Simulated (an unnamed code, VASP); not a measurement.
**GaSb in VASP and in the unnamed code**

```
CELL_PARAMETERS angstrom
0.01590 3.03896 3.01142
3.03896 0.01590 3.01142
3.05486 3.05486 0.00000
ATOMIC_POSITIONS crystal
Ga 0.00078 0.00078 0.99922
Sb 0.24922 0.24922 0.25078
```

Change from the starting cell: strained cell.

Alike in both runs: functional LDA; k mesh 10 × 10 × 10; occupations gaussian, width 0.1 eV; no spin polarisation.

The unnamed code relaxed the structure, and its values are those at the end. VASP's run is a single point on that final structure, the one shown.

|  | VASP | unnamed code |
| --- | --- | --- |
| version | VASP 6.6.1 | unnamed code |
| potentials or method | VASP PAW LDA potentials, release 64 (Ga_d, Sb) | scalar-relativistic, plane waves, PAW |
| plane-wave cutoff (eV) | 500 | 420 |
| valence electrons in the cell | 18 | 28 |

```tsv
	VASP	unnamed code	unnamed code less VASP
pressure (GPa)	-0.1	-0.3	-0.18
```

LDA's correlation is that of Perdew and Zunger in VASP and of Perdew and Wang (1992) in the unnamed code. VASP's potentials hold 18 valence electrons a cell and the unnamed code's 28, so a difference there can come from the potentials and not from the codes. The unnamed code's warnings: stress scf threshold loose.

Neither program's run includes spin-orbit coupling.

Cost of the runs:

- unnamed code: 5.3 s of wall time on 4 threads of an Intel Xeon 6975P-C (Granite Rapids), started by `dft run input.yaml --threads 4 --pin off --max-ram 8192MiB --backend cpu --events-out ev --progress --plain --runs-dir out`.

Each run was timed once on a host shared with other jobs, which can slow it. The unnamed code's time covers its whole relaxation, of 3 steps. The unnamed code was a development build. These times show the scale of the cost.
